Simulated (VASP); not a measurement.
# Zr in VASP: single point with LDA

Aim: the single point of Zr with LDA.

All numbers are computed with VASP 6.6.1; they aren't measurements. Logs are shortened: lines on timing, memory, paths and dates and some standing lists are left out, and cuts for length are marked.

### 1 The cell of the first run

The cell holds a slab with vacuum, 3 atoms: a = 3.120 Å, b = 3.120 Å, c = 24.874 Å, α = 90.00°, β = 90.00°, γ = 120.00°.

### 2 Single point, LDA

Contents of INCAR:

```
SYSTEM = Zr
PREC = Accurate
ENCUT = 400
EDIFF = 1E-6
ISMEAR = 1
SIGMA = 0.1
LREAL = .FALSE.
LASPH = .TRUE.
NELM = 120
ALGO = Normal
ISIF = 2
LWAVE = .FALSE.
LCHARG = .FALSE.
LDIPOL = .TRUE.
IDIPOL = 3
DIPOL = 0.5 0.5 0.382
GGA = CA
NBANDS = 25
GGA_COMPAT = .FALSE.
NELMDL = -8
```

Contents of KPOINTS:

```
Automatic mesh
0
G
  12 12 1
  0 0 0
```

Contents of POSCAR:

```
Zr
1.0
    3.1200735913      0.0000000000      0.0000000000
   -1.5600367957      2.7020629918      0.0000000000
    0.0000000000      0.0000000000     24.8740814697
Zr
3
Direct
    0.3333333333      0.6666666667      0.2814174268
    0.6666666667      0.3333333333      0.3799703104
    0.3333333333      0.6666666667      0.4847665608
```

Potentials or basis: VASP PAW LDA potentials, release 64 (Zr_sv).

Launch:

```
> cat potpaw_LDA.64/Zr_sv/POTCAR > POTCAR
> mpirun -np 1 vasp_std > vasp.out
```

OUTCAR:

```text
SYSTEM = Zr
   PREC = Accurate
   ENCUT = 400
   EDIFF = 1E-6
   ISMEAR = 1
   LREAL = .FALSE.
   LASPH = .TRUE.
   NELM = 120
   ISIF = 2
   GGA = CA
   NELMDL = -8

 ion  position               nearest neighbor table
   1  0.333  0.667  0.281-   2 3.04   2 3.04   2 3.04
   2  0.667  0.333  0.380-   1 3.04   1 3.04   1 3.04   3 3.17   3 3.17   3 3.17
   3  0.333  0.667  0.485-   2 3.17   2 3.17   2 3.17

  LATTYP: Found a hexagonal cell.
 ALAT       =     3.1200735913
 C/A-ratio  =     7.9722739679

  Lattice vectors:

 A1 = (   3.1200735913,   0.0000000000,   0.0000000000)
 A2 = (  -1.5600367957,   2.7020629918,   0.0000000000)
 A3 = (   0.0000000000,   0.0000000000,  24.8740814697)

Analysis of symmetry for initial positions (statically):
=====================================================================
 Subroutine PRICEL returns:
 Original cell was already a primitive cell.

 Routine SETGRP: Setting up the symmetry group for a
 hexagonal supercell.

 Subroutine GETGRP returns: Found  6 space group operations
 (whereof  6 operations were pure point group operations)
 out of a pool of 24 trial point group operations.

The static configuration has the point symmetry C_3v.

Analysis of symmetry for dynamics (positions and initial velocities):
=====================================================================
 Subroutine PRICEL returns:
 Original cell was already a primitive cell.

 Routine SETGRP: Setting up the symmetry group for a
 hexagonal supercell.

 Subroutine GETGRP returns: Found  6 space group operations
 (whereof  6 operations were pure point group operations)
 out of a pool of 24 trial point group operations.

The dynamic configuration has the point symmetry C_3v.

 Subroutine INISYM returns: Found  6 space group operations
 (whereof  6 operations are pure point group operations),
 and found     1 'primitive' translations

----------------------------------------------------------------------------------------

                                     Primitive cell

  volume of cell :     209.7043

  direct lattice vectors                    reciprocal lattice vectors
     3.120073591  0.000000000  0.000000000     0.320505261  0.185043799  0.000000000
    -1.560036796  2.702062992  0.000000000     0.000000000  0.370087597  0.000000000
     0.000000000  0.000000000 24.874081470     0.000000000  0.000000000  0.040202490

  length of vectors
     3.120073591  3.120073591 24.874081470     0.370087597  0.370087597  0.040202490

  position of ions in fractional coordinates (direct lattice)
     0.333333333  0.666666667  0.281417427
     0.666666667  0.333333333  0.379970310
     0.333333333  0.666666667  0.484766561

  ion indices of the primitive-cell ions
   primitive index   ion index
                 1           1
                 2           2
                 3           3

----------------------------------------------------------------------------------------

 KPOINTS: Automatic mesh

Automatic generation of k-mesh.
 Grid dimensions read from file:
 generate k-points for:   12   12    1

 Generating k-lattice:

  Cartesian coordinates                     Fractional coordinates (reciprocal lattice)
     0.026708772  0.015420317  0.000000000     0.083333333  0.000000000  0.000000000
     0.000000000  0.030840633  0.000000000     0.000000000  0.083333333  0.000000000
     0.000000000  0.000000000  0.040202490     0.000000000  0.000000000  1.000000000

  Length of vectors
     0.030840633  0.030840633  0.040202490

  Shift w.r.t. Gamma in fractional coordinates (k-lattice)
     0.000000000  0.000000000  0.000000000

 Subroutine IBZKPT returns following result:
 ===========================================

 Found     19 irreducible k-points:

 Following reciprocal coordinates:
            Coordinates               Weight
  0.000000  0.000000  0.000000      1.000000
  0.083333  0.000000  0.000000      6.000000
  0.166667  0.000000  0.000000      6.000000
  0.250000  0.000000  0.000000      6.000000
  0.333333 -0.000000  0.000000      6.000000
  0.416667  0.000000  0.000000      6.000000
[... 11 lines left out ...]
  0.333333  0.250000  0.000000     12.000000
  0.333333  0.333333  0.000000      2.000000
   k-points           NKPTS =     19   k-points in BZ     NKDIM =     19   number of bands    NBANDS=     25
   number of dos      NEDOS =    301   number of ions     NIONS =      3
   total plane-waves  NPLWV =  64800
   dimension x,y,z NGX =    20 NGY =   20 NGZ =  162
   dimension x,y,z NGXF=    40 NGYF=   40 NGZF=  324
   ions per type =               3
   NGX,Y,Z   is equivalent  to a cutoff of  10.66, 10.66, 10.83 a.u.
   NGXF,Y,Z  is equivalent  to a cutoff of  21.31, 21.31, 21.65 a.u.
 SYSTEM =  Zr
   PREC   = accura    normal or accurate (medium, high low for compatibility)
   ISTART =      0    job   : 0-new  1-cont  2-samecut
   ICHARG =      2    charge: 1-file 2-atom 10-const
   ISPIN  =      1    spin polarized calculation?
   LNONCOLLINEAR =      F non collinear calculations
   LSORBIT =      F    spin-orbit coupling
   LASPH  =      T    aspherical Exc in radial PAW
   ENCUT  =  400.0 eV  29.40 Ry    5.42 a.u.   5.09  5.09 40.56*2*pi/ulx,y,z
   NELM   =    120;   NELMIN=  2; NELMDL= -8     # of ELM steps
   EDIFF  = 0.1E-05   stopping-criterion for ELM
   LREAL  =      F    real-space projection
   EDIFFG = 0.1E-04   stopping-criterion for IOM
   NSW    =      0    number of steps for IOM
   IBRION =     -1    ionic relax: 0-MD 1-quasi-New 2-CG
   NFREE  =      0    steps in history (QN), initial steepest desc. (CG)
   ISIF   =      2    stress and relaxation
   ISYM   =      2    0-nonsym 1-usesym 2-fastsym
   POTIM  = 0.5000    time-step for ionic-motion
   TEBEG  =    0.0;   TEEND  =   0.0 temperature during run
   PSTRESS=    0.0 pullay stress
   NELECT =      36.0000    total number of electrons
   NUPDOWN=      -1.0000    fix difference up-down
   EMIN   =  10.00;   EMAX   =-10.00  energy-range for DOS
   EFERMI =   0.00;   METHOD = LEGACY
   ISMEAR =     1;   SIGMA  =   0.10  broadening in eV -4-tet -1-fermi 0-gaus
   EFERMI_NEDOS =   21; number of points for ismear=-14 and -15
   IALGO  =     38    algorithm
   IMIX   =      4    mixing-type and parameters
     AMIX     =   0.40;   BMIX     =  1.00
     AMIX_MAG =   1.60;   BMIX_MAG =  1.00
  volume/ion in A,a.u.               =      69.90       471.72
  Fermi-wavevector in a.u.,A,eV,Ry     =   0.909857  1.719381 11.263447  0.827840
  Thomas-Fermi vector in A             =   2.033951
   LORBIT       =      0    0 simple, 1 ext, 2 COOP (PROOUT), +10 PAW based schemes
   GGA     = CA    functional components
   LHFCALC =     F    Hartree Fock is set to
   AEXX    =    0.0000 exact exchange contribution
   IVDW    =     0    specifies the selected vdW correction
   LEPSILON=     F    determine dielectric tensor
   LRPA    =     F    only Hartree local field effects (RPA)
 non-spin polarized calculation
 Methfessel and Paxton  Order N= 1 SIGMA  =   0.10
  energy-cutoff  :      400.00
  volume of cell :      209.70
 maximum number of plane-waves:      3847
   NGX = 11   NGY = 11   NGZ = 81

 dipolmoment           0.000000      0.000000      0.009582 electrons x Angstroem

 number of electron      36.0000001 magnetization

 dipolmoment           0.000000      0.000000     -0.006383 electrons x Angstroem

 Free energy of the ion-electron system (eV)
  ---------------------------------------------------
  ext. energy  EPLUGINS =         0.00000000
  ---------------------------------------------------
  free energy    TOTEN  =       -25.95182135 eV

  energy without entropy =      -25.94970858  energy(sigma->0) =      -25.95111709

 E-fermi :  -0.0536     XC(G=0):  -4.4640

 val. band max:       -0.0638890803   @ k =   0.2500   0.0000   0.0000
 cond. band min:      -0.0280913569   @ k =   0.0833   0.0000   0.0000
 fundamental gap:      0.0357977234
 Fermi energy:        -0.0535769419

 k-point     1 :       0.0000    0.0000    0.0000
  band No.  band energies     occupation
      1     -48.4631      2.00000
      2     -48.4402      2.00000
      3     -48.0336      2.00000
      4     -26.9876      2.00000
      5     -26.6870      2.00000
      6     -26.1262      2.00000
[... 17 lines left out ...]
     24       1.4628     -0.00000
     25       1.4628     -0.00000

 k-point     2 :       0.0833    0.0000    0.0000
  band No.  band energies     occupation
      1     -48.4540      2.00000
      2     -48.4311      2.00000
      3     -48.0256      2.00000
      4     -26.9678      2.00000
      5     -26.6822      2.00000
      6     -26.1975      2.00000
[... 17 lines left out ...]
     24       1.3960     -0.00000
     25       1.6418     -0.00000

 k-point     3 :       0.1667    0.0000    0.0000
  band No.  band energies     occupation
      1     -48.4292      2.00000
      2     -48.4060      2.00000
      3     -48.0038      2.00000
      4     -26.9144      2.00000
      5     -26.6741      2.00000
      6     -26.3852      2.00000
[... 17 lines left out ...]
     24       1.7500     -0.00000
     25       2.1536      0.00000

 k-point     4 :       0.2500    0.0000    0.0000
  band No.  band energies     occupation
      1     -48.3951      2.00000
      2     -48.3713      2.00000
      3     -47.9738      2.00000
      4     -26.8563      2.00000
      5     -26.6911      2.00000
      6     -26.6073      2.00000
[... 17 lines left out ...]
     24       2.4398      0.00000
     25       2.6010      0.00000
[... 337 lines left out ...]
 k-point    17 :       0.2500    0.2500    0.0000
  band No.  band energies     occupation
      1     -48.3268      2.00000
      2     -48.3004      2.00000
      3     -47.9133      2.00000
      4     -26.9533      2.00000
      5     -26.8968      2.00000
      6     -26.7784      2.00000
[... 17 lines left out ...]
     24       2.9564      0.00000
     25       3.2176      0.00000

 k-point    18 :       0.3333    0.2500    0.0000
  band No.  band energies     occupation
      1     -48.3143      2.00000
      2     -48.2873      2.00000
      3     -47.9022      2.00000
      4     -26.9565      2.00000
      5     -26.9136      2.00000
      6     -26.7734      2.00000
[... 17 lines left out ...]
     24       3.4560      0.00000
     25       3.5690      0.00000

 k-point    19 :       0.3333    0.3333    0.0000
  band No.  band energies     occupation
      1     -48.3097      2.00000
      2     -48.2824      2.00000
      3     -47.8981      2.00000
      4     -26.8745      2.00000
      5     -26.8265      2.00000
      6     -26.7810      2.00000
[... 17 lines left out ...]
     24       3.5439      0.00000
     25       3.6112      0.00000

------------------------ aborting loop because EDIFF is reached ----------------------------------------

 vacuum level on the upper side and lower side of the slab       (xc-potential included)        -0.248        -0.108

  FORCE on cell =-STRESS in cart. coord.  units (eV):
  Direction    XX          YY          ZZ          XY          YZ          ZX
  --------------------------------------------------------------------------------------
  -------------------------------------------------------------------------------------
  Total       -2.1035880     -2.1035880     -0.9759722      0.0000000      0.0000000     -0.0000000
  in kB      -16.0717770    -16.0717770     -7.4565971      0.0000000      0.0000000     -0.0000000
  external PRESSURE =     -13.2000504 kB  Pullay stress =       0.0000000 kB

 VOLUME and BASIS-vectors are now :
 -----------------------------------------------------------------------------
  energy-cutoff  :      400.00
  volume of cell :      209.70
      direct lattice vectors                 reciprocal lattice vectors
     3.120073591  0.000000000  0.000000000     0.320505261  0.185043799  0.000000000
    -1.560036796  2.702062992  0.000000000     0.000000000  0.370087597  0.000000000
     0.000000000  0.000000000 24.874081470     0.000000000  0.000000000  0.040202490

 POSITION                                       TOTAL-FORCE (eV/Angst)
 -----------------------------------------------------------------------------------
     -0.00000      1.80138      7.00000        -0.000000     -0.000000     -0.040002
      1.56004      0.90069      9.45141        -0.000000      0.000000      0.404753
     -0.00000      1.80138     12.05812         0.000000     -0.000000     -0.364751
 -----------------------------------------------------------------------------------
    total drift:                                0.000000     -0.000000      0.000106

  FREE ENERGIE OF THE ION-ELECTRON SYSTEM (eV)
  ---------------------------------------------------
  free  energy   TOTEN  =       -25.9518213482 eV

  energy  without entropy=      -25.9497085825  energy(sigma->0) =      -25.95111709

 vacuum level on the upper side and lower side of the slab         4.180         4.318
```

It took 2.5 min on 1 thread of Intel Xeon 8481C, shared host; peak memory 0.21 GiB.

Results:

```yaml
Free_energy: -25.9518 eV
Largest_force: 0.405 eV/Å
Band_gap_on_the_k_mesh: zero (bands 18 and 19 overlap by 0.88 eV)
```

Forces on the atoms (eV/Å):
```
Zr   0.000  0.000 -0.040
Zr   0.000  0.000  0.405
Zr   0.000  0.000 -0.365
```

Levels at points of the mesh, in eV from the Fermi level:
```csv
k point,band 15,band 16,band 17,band 18,band 19,band 20,band 21,band 22
"(0.00, 0.00, 0.00)",-3.09,-0.11,0.09,0.71,1.02,1.02,1.11,1.11
"(0.50, 0.00, 0.00)",-2.40,-1.55,-0.98,-0.04,1.36,1.36,1.68,2.30
```

The gap in the log of VASP goes by the Fermi energy; the results here count the filled bands.